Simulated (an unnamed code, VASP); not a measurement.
**One calculation of Zr2HS4, two programs**

```xyz
14
Lattice="7.2977 0.0000 0.0000 -3.6488 6.3200 0.0000 0.0000 0.0000 20.9172" Properties=species:S:1:pos:R:3 pbc="T T T"
S     1.8244    1.0533    4.0000
S     0.0000    4.2133    4.0000
S     5.4733    1.0533    4.0000
S     3.6488    4.2133    4.0000
S     0.0000    2.1067    6.9172
S    -1.8244    5.2666    6.9172
S     3.6488    2.1067    6.9172
S     1.8244    5.2666    6.9172
Zr    0.0000    0.0000    5.4586
Zr   -1.8244    3.1600    5.4586
Zr    3.6488    0.0000    5.4586
Zr    1.8244    3.1600    5.4586
H     0.0000    4.5191    8.9672
H     0.0000    6.0141    8.9672
```

Alike in both runs: task single point; functional PBE; dispersion D3(BJ); k mesh 6 × 6 × 1; occupations gaussian, width 0.05 eV; no spin polarisation.

```csv
,VASP,unnamed code
version,VASP 6.6.1,unnamed code
potentials or method,"VASP PAW PBE potentials, release 64 (S, Zr_sv, H)","scalar-relativistic, plane waves, PAW"
plane-wave cutoff (eV),400,420
valence electrons in the cell,98,98
```

The unnamed code gave:

| Item | Value |
| --- | --- |
| gap on the k mesh at the Fermi level (eV) | 1.09 |
| least direct gap on the mesh (eV) | 1.09 |
| rms of the force components (eV/Å) | 0.864 |

Question: What did VASP give for the same quantities?

Answer: gap on the k mesh at the Fermi level (eV): 1.09; least direct gap on the mesh (eV): 1.09; rms of the force components (eV/Å): 0.862.

How long it took:

|  | VASP | unnamed code |
| --- | --- | --- |
| wall time | not given | 87 s |
| run on | 1 core | 2 threads |
| processor | Intel Xeon Platinum 8275CL (Skylake/Cascade Lake) | Arm Neoverse N1 |
| launch command | `mpirun -np 1 vasp_std > vasp.out` | `dft run input.yaml --threads 2 --pin off --max-ram 6144MiB --backend cpu --events-out ev --progress --plain --runs-dir out` |

Each run was timed once on a host shared with other jobs, which can slow it. A run may also have computed things that aren't shown. The unnamed code was a development build. These times show the scale of the cost.
